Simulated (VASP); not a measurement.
Crystal: VO2.

```
V O
1.0
     4.50720    0.00000    0.00000
     0.00000    4.50720    0.00000
     0.00000    0.00000    3.04445
V O
2 4
Direct
  0.50000 0.50000 0.50000
  0.00000 0.00000 0.00000
  0.20036 0.79964 0.50000
  0.79964 0.20036 0.50000
  0.70036 0.70036 0.00000
  0.29964 0.29964 0.00000
```

```yaml
Program: VASP 6.6.1
Task: relaxation of cell and atoms
Functional: revPBE
Dispersion: D3(BJ)
Potentials_or_basis: VASP PAW PBE potentials, release 64 (V_sv, O)
Cutoff: 600 eV
k_mesh: 6 × 6 × 9
Occupations: fermi-dirac, width 0.05 eV
Spin: collinear spin, ferromagnetic start
Starting_moments: "[2.0, 2.0, 0.0, 0.0, 0.0, 0.0] μB"
```

At the start: pressure -11.8 GPa; volume 10.31 Å³/atom.

How do energy, volume and symmetry change on relaxing?

Over 9 steps the energy falls by 56.6 meV/atom and the volume is 9.79 Å³/atom (-5.1 %); space group P4_2/mnm (No. 136, to 0.1 Å) before and after; moment 2.00 μB per cell.

The path:
| step | energy change (eV) | largest force (eV/Å) | pressure (GPa) | volume (Å³) |
| --- | --- | --- | --- | --- |
| 1 | 0.0000 | 0.2107 | -11.75 | 61.85 |
| 2 | -0.1314 | 0.4522 | 17.34 | 55.27 |
| 3 | -0.2475 | 0.0861 | 3.95 | 57.73 |
| 4 | -0.3323 | 0.1860 | 2.42 | 58.24 |
| 5 | -0.3335 | 0.1989 | 2.29 | 58.31 |
| 6 | -0.3330 | 0.0666 | -2.95 | 59.43 |
| 7 | -0.3392 | 0.0641 | -0.33 | 58.85 |
| 8 | -0.3398 | 0.0169 | -0.06 | 58.75 |
| 9 | -0.3398 | 0.0017 | 0.02 | 58.72 |

Final structure:
```cif
data_structure
_symmetry_space_group_name_H-M 'P 1'
_symmetry_Int_Tables_number 1
_cell_length_a 4.5545
_cell_length_b 4.5545
_cell_length_c 2.8308
_cell_angle_alpha 90.000
_cell_angle_beta 90.000
_cell_angle_gamma 90.000
_cell_volume 58.72
loop_
_atom_site_label
_atom_site_type_symbol
_atom_site_fract_x
_atom_site_fract_y
_atom_site_fract_z
_atom_site_occupancy
V1 V 0.50000 0.50000 0.50000 1
V2 V 0.00000 0.00000 0.00000 1
O1 O 0.20102 0.79898 0.50000 1
O2 O 0.79898 0.20102 0.50000 1
O3 O 0.70102 0.70102 0.00000 1
O4 O 0.29898 0.29898 0.00000 1
```

Caveat: the PAW data sets were made with another functional, which shifts forces and pressure a little.

The revPBE+D3(BJ) cell relaxation behind this (6 atoms in its input) took 25 min of wall time on one MPI rank of virtual AMD Turin. Launch command: `mpirun -np 1 vasp_std > vasp.out`. The host was shared, so the time is rough.
